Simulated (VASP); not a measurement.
# LiBe3: single point with r2SCAN

Crystal: LiBe3.

```
Li Be
1.0
     3.31680    0.00000    0.00000
     0.00000    3.31680    0.00000
     0.00000    0.00000    3.31680
Li Be
1 3
Cartesian
  0.0000 0.0000 0.0000
  0.0000 1.6584 1.6584
  1.6584 0.0000 1.6584
  1.6584 1.6584 0.0000
```

```yaml
Program: VASP 6.6.1
Task: single point
Functional: r2SCAN
Potentials_or_basis: VASP PAW PBE potentials, release 64 (Li_sv, Be)
Cutoff: 830 eV
k_mesh: 5 × 5 × 5
Occupations: fermi-dirac, width 0.05 eV
Spin: no spin polarisation
Dipole_correction: no
Further_INCAR_settings: ALGO = Normal; EDIFF = 1e-06; NBANDS = 12
```

| Property | Result |
| --- | --- |
| Pressure | 0.3 GPa |
| Band gap on the k mesh | zero (an odd number of electrons rules out a gap without spin polarisation) |

Levels at points of the mesh, in eV from the Fermi level:
| k point | band 3 | band 4 | band 5 | band 6 | band 7 | band 8 |
| --- | --- | --- | --- | --- | --- | --- |
| (0.00, 0.00, 0.00) | 0.00 | 0.00 | 0.00 | 5.45 | 5.45 | 7.78 |

It took 49 s on 1 thread of Intel Xeon 8481C, on a shared host, peak memory 0.18 GiB.

Caveat: the k points lie up to 0.38 Å⁻¹ apart, too coarse for converged energies and pressures of a metal; the PAW data sets were made with another functional, which shifts forces and pressure a little.
